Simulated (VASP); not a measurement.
Input of a VASP 6.6.1 run:

The input INCAR:

```
PREC = Accurate ; ENCUT = 520
EDIFF = 1E-6 ; ISMEAR = -1
SIGMA = 0.1 ; LREAL = F
LASPH = T ; NELM = 60
ALGO = Normal ; ISIF = 2
LWAVE = F ; LCHARG = T
GGA = B5 ; ALDAX = 1.0
AGGAX = 1.0 ; AGGAC = 1.0
ALDAC = 0.0 ; LELF = T
LVHAR = T ; NBANDS = 12
```

File KPOINTS:

```
Automatic mesh
0
Gamma
  18 18 18
```

File POSCAR:

```
Mn
1.0
   -1.3908809783      1.3908809783      1.3908809783
    1.3908809783     -1.3908809783      1.3908809783
    1.3908809783      1.3908809783     -1.3908809783
Mn
1
Direct
    0.0000000000      0.0000000000      0.0000000000
```

Potentials or basis: VASP PAW PBE potentials, release 64 (Mn_pv).

The run is started by

```sh
$ cat potpaw_PBE.64/Mn_pv/POTCAR > POTCAR
$ mpirun -np 1 vasp_std > vasp.out
```

**Question.** What does it give for the pressure?

**Answer.** 11.2 GPa.

Caveat: the PAW data sets were made with another functional, which shifts forces and pressure a little; the run has no spin polarisation. Spin polarisation is off, so any magnetic state and its effect on volume and gap are missing.

Timing: the BLYP single point behind this took 20 s of wall time on one MPI rank of Intel Xeon Platinum 8375C (Ice Lake). The host was shared with other jobs.
